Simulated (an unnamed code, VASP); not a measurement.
**ZrO2 in VASP and in the unnamed code**

```
CELL_PARAMETERS angstrom
0.00000 2.55794 2.55794
2.55794 0.00000 2.55794
2.55794 2.55794 0.00000
ATOMIC_POSITIONS crystal
Zr 0.00000 0.00000 0.00000
O 0.25000 0.25000 0.25000
O 0.75000 0.75000 0.75000
```

Alike in both runs: functional PBE; k mesh 8 × 8 × 8; occupations gaussian, width 0.02 eV; no spin polarisation.

The unnamed code relaxed the structure, and its values are those at the end. VASP's run is a single point on that final structure, the one shown.

|  | VASP | unnamed code |
| --- | --- | --- |
| version | VASP 6.6.1 | unnamed code |
| potentials or method | VASP PAW PBE potentials, release 64 (Zr_sv, O) | scalar-relativistic, plane waves, PAW |
| plane-wave cutoff (eV) | 600 | 420 |
| valence electrons in the cell | 24 | 24 |

The unnamed code gave:

- gap on the k mesh at the Fermi level (eV): 3.32
- least direct gap on the mesh (eV): 3.75
- pressure (GPa): 0.0

**Question.** What did VASP give for the same quantities?

**Answer.** gap on the k mesh at the Fermi level (eV): 3.31; least direct gap on the mesh (eV): 3.74; pressure (GPa): 0.1.

Run times:

- unnamed code: 1.1 s of wall time on 8 threads of an Intel Xeon 6975P-C (Granite Rapids), started by `dft run input.yaml --threads 8 --pin off --max-ram 24576MiB --backend cpu --events-out ev --progress --plain --runs-dir out`.

Each time is that of a single run on a shared host, so it is rough. The unnamed code's time covers its whole relaxation, of 7 steps. The unnamed code was a development build.
